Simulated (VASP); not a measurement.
Input of a VASP 6.6.1 run:

Contents of INCAR:

```
ALGO = Normal ; EDIFF = 1E-6
ENCUT = 600 ; GGA = PS
GGA_COMPAT = F ; ISIF = 2
ISMEAR = 0 ; LASPH = T
LCHARG = F ; LREAL = F
LWAVE = F ; NBANDS = 64
NELM = 120 ; PREC = Accurate
SIGMA = 0.02
```

KPOINTS

```
k-points
0
Gamma
  4 4 4
```

The input POSCAR:

```
Sn3GeO8
1.0
   -0.0055282822      4.6908283928     -3.1314976739
    0.0055282822     -4.6908283928     -3.1314976739
   -4.6908283928      0.0055282822      3.1314976739
Ge Sn O
1 3 8
Direct
    0.5000000000      0.5000000000      0.0000000000
    0.0000000000      0.0000000000      0.0000000000
    0.2495189494      0.7495189494      0.5000000000
    0.7504810506      0.2504810506      0.5000000000
    0.5000000000      0.2024680555      0.7024680555
    0.0000000000      0.6968409295      0.6968409295
    0.5455958075      0.7327839376      0.8128118699
    0.0800279323      0.2672160624      0.8128118699
    0.5000000000      0.7975319445      0.2975319445
    0.0000000000      0.3031590705      0.3031590705
    0.9199720677      0.7327839376      0.1871881301
    0.4544041925      0.2672160624      0.1871881301
```

Potentials or basis: VASP PAW PBE potentials, release 64 (Ge_d, Sn_d, O).

Run with:

```sh
$ cat potpaw_PBE.64/Ge_d/POTCAR potpaw_PBE.64/Sn_d/POTCAR potpaw_PBE.64/O/POTCAR > POTCAR
$ mpirun -np 1 vasp_std > vasp.out
```

**Question.** Predict the largest force.

**Answer.** 0.039 eV/Å.

**Question.** What does it give for the band gap on the k mesh?

**Answer.** 0.92 eV.

**Question.** Predict the pressure.

**Answer.** 0.4 GPa.

Forces in eV/Å, atoms in the order of the input:
```
Ge   0.000  0.000  0.000
Sn   0.000  0.000  0.000
Sn   0.000  0.000  0.006
Sn   0.000  0.000 -0.006
O   -0.028 -0.028  0.000
O   -0.014 -0.014  0.000
O   -0.003  0.003  0.022
O   -0.003  0.003 -0.022
O    0.028  0.028  0.000
O    0.014  0.014  0.000
O    0.003 -0.003  0.022
O    0.003 -0.003 -0.022
```

Caveat: the PAW data sets were made with another functional, which shifts forces and pressure a little; spin-orbit coupling is left out, which moves the levels of the heavy elements.

Cost: the PBEsol single point behind this (12 atoms in its input) needed 5.2 min on one MPI rank of Intel Xeon 8481C. The host was shared with other jobs, which can slow a run.
